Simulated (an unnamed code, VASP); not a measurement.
## One calculation of In2GaN3, two programs

The input INCAR:

```
PREC = Accurate ; ENCUT = 520
EDIFF = 1E-6 ; ISMEAR = -1
SIGMA = 0.02 ; LREAL = F
LASPH = T ; NELM = 100
ALGO = Normal ; ISIF = 2
LWAVE = F ; LCHARG = F
GGA = PE ; NBANDS = 36
```

Contents of KPOINTS:

```
Automatic mesh
0
Gamma
  10 10 10
```

POSCAR

```
In2GaN3
1.0
   -1.7009427086      1.7009427086      7.3026299444
    1.7009427086     -1.7009427086      7.3026299444
    1.7009427086      1.7009427086     -7.3026299444
Ga N In
1 3 2
Direct
    0.0000000000      0.0000000000      0.0000000000
    0.4296274191      0.9296274191      0.5000000000
    0.7500000000      0.2500000000      0.5000000000
    0.0703725809      0.5703725809      0.5000000000
    0.3395418763      0.3395418763      0.0000000000
    0.6604581237      0.6604581237      0.0000000000
```

Input for the unnamed code:

```yaml
crystal:
  lattice:
    - [-1.7009427086, 1.7009427086, 7.3026299444]
    - [1.7009427086, -1.7009427086, 7.3026299444]
    - [1.7009427086, 1.7009427086, -7.3026299444]
  atoms:
    - { symbol: Ga, position: [0.0, 0.0, 0.0] }
    - { symbol: "N", position: [0.4296274191, 0.9296274191, 0.5] }
    - { symbol: In, position: [0.3395418763, 0.3395418763, 0.0] }
    - { symbol: "N", position: [0.75, 0.25, 0.5] }
    - { symbol: In, position: [0.6604581237, 0.6604581237, 0.0] }
    - { symbol: "N", position: [0.0703725809, 0.5703725809, 0.5] }
kpoints:
  mp_grid: { grid: [10, 10, 10] }
  band_path:
    path:
      - [0.0, 0.0, 0.0]
      - [0.0, 0.0, 0.5]
      - [0.25, 0.25, 0.25]
      - [0.0, 0.5, 0.0]
      - [0.5, 0.5, -0.5]
      - [0.2635631571, 0.7364368429, -0.2635631571]
      - [-0.2635631571, 0.2635631571, 0.2635631571]
      - [-0.0271263143, 0.0271263143, 0.5]
      - [0.5, 0.5, -0.0271263143]
    npoints: 1
hamiltonian:
  xc: pbe
scf:
  occupations: { method: fermi_dirac, width: 0.02 }
  n_extra_bands: 5
output:
  forces: true
  stress: true
  eigenvalues: true
```

Alike in both runs: task single point; functional PBE; k mesh 10 × 10 × 10; occupations fermi-dirac, width 0.02 eV; no spin polarisation.

```csv
,VASP,unnamed code
version,VASP 6.6.1,unnamed code
potentials or method,"VASP PAW PBE potentials, release 64 (Ga_d, N, In_d)","plane waves, PAW"
plane-wave cutoff (eV),520,420
valence electrons in the cell,54,54
```

The unnamed code gave:

- pressure (GPa): 4.5
- rms of the force components (eV/Å): 0.011

**Question.** Which values does VASP return?

**Answer.** Pressure (GPa): 4.7; rms of the force components (eV/Å): 0.008.

With one functional, cell and mesh, what is left measures potentials, basis and numerics.

Cost of the runs:

- unnamed code: 13 s of wall time on 2 threads of an Arm Neoverse V2, started by `dft run input.yaml --threads 2 --pin off --max-ram 3686MiB --backend cpu --events-out ev --progress --plain --runs-dir out`.

Each run was timed once on a host shared with other jobs, which can slow it. A run may also have computed things that aren't shown. The unnamed code was a development build.
